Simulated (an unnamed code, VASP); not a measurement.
# Li2O: VASP beside the unnamed code

```
Li O
1.0
     0.00000    2.32685    2.32685
     2.32685    0.00000    2.32685
     2.32685    2.32685    0.00000
Li O
2 1
Cartesian
  3.4903 3.4903 3.4903
  1.1634 1.6634 1.1634
  0.0000 0.0000 0.0000
```

Alike in both runs: task single point; functional PBEsol; k mesh 6 × 6 × 6; occupations gaussian, width 0.1 eV; no spin polarisation.

```csv
,VASP,unnamed code
version,VASP 6.6.1,unnamed code
potentials or method,"VASP PAW PBE potentials, release 64 (Li_sv, O), cutoff 750 eV","scalar-relativistic, plane waves, PAW"
valence electrons in the cell,12,12
```

|  | VASP | unnamed code | unnamed code less VASP |
| --- | --- | --- | --- |
| gap on the k mesh at the Fermi level (eV) | 4.41 | 4.42 | +0.008 |
| least direct gap on the mesh (eV) | 4.57 | 4.57 | +0.002 |
| pressure (GPa) | 3.0 | 2.9 | -0.09 |
| traceless stress, the component that is largest in VASP (GPa) | 4.77 | 5.10 | +0.324 |
| rms of the force components (eV/Å) | 1.008 | 1.000 | -0.0074 |

VASP's potentials were made for PBE, not for PBEsol. Atom by atom the forces differ by 0.011 eV/Å (rms over components).

Cost of the runs:

- unnamed code: 2.9 s of wall time on 1 thread (processor not recorded), started by `dft run input.yaml --threads 1 --pin off --max-ram 1331MiB --backend cpu --events-out ev --progress --plain --runs-dir out`.

Each run was timed once on a host shared with other jobs, which can slow it. A run may also have computed things that aren't shown. The unnamed code was a development build. These times show the scale of the cost.
